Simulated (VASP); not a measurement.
Wanted: the native input for a VASP 6.6.1 run.

```yaml
Task: single point
Functional: PBE
Potentials_or_basis: VASP PAW PBE potentials, release 64 (In_d, H, F)
Cutoff: 600 eV
k_mesh: 6 × 6 × 6
Occupations: gaussian, width 0.02 eV
Spin: no spin polarisation
Dipole_correction: no
Further_INCAR_settings: ALGO = Normal; EDIFF = 1e-06; NBANDS = 27
```

The structure of InH2F3 lies in POSCAR:

```
InH2F3
1.0
    2.8991586698      1.6738300384      2.4085804021
   -2.8991586698      1.6738300384      2.4085804021
    0.0000000000     -3.3476600769      2.4085804021
In H F
1 2 3
Direct
    0.5000000000      0.5000000000      0.5000000000
    0.0516242329      0.0516242329      0.0516242329
    0.9483757671      0.9483757671      0.9483757671
    0.5000000000      0.0000000000      0.5000000000
    0.0000000000      0.5000000000      0.5000000000
    0.5000000000      0.5000000000      0.0000000000
```

These files were run (other wordings do the same):

INCAR

```
SYSTEM = InH2F3
ALGO = Normal
EDIFF = 1E-6
ENCUT = 600
GGA = PE
GGA_COMPAT = .False.
ISIF = 2
ISMEAR = 0
LASPH = .True.
LCHARG = .True.
LELF = .True.
LREAL = .False.
LVHAR = .True.
LWAVE = .False.
NBANDS = 27
NELM = 120
PREC = Accurate
SIGMA = 0.02
```

KPOINTS

```
k-points
0
Gamma
  6 6 6
  0 0 0
```

Potentials or basis: VASP PAW PBE potentials, release 64 (In_d, H, F).

Run with:

```sh
$ cat potpaw_PBE.64/In_d/POTCAR potpaw_PBE.64/H/POTCAR potpaw_PBE.64/F/POTCAR > POTCAR
$ mpirun -np 1 vasp_std > vasp.out
```

It gave:

| Property | Result |
| --- | --- |
| Pressure | 6.2 GPa |
| Largest force | 0.019 eV/Å |
| Band gap on the k mesh | 4.47 eV (least direct gap 4.96 eV) |

Caveat: the cell stands under pressure; spin-orbit coupling is left out, which moves the levels of the heavy elements.

It took 87 s on 1 thread of Intel(R) Xeon(R) Processor (Emerald Rapids), on a shared host, peak memory 0.24 GiB.
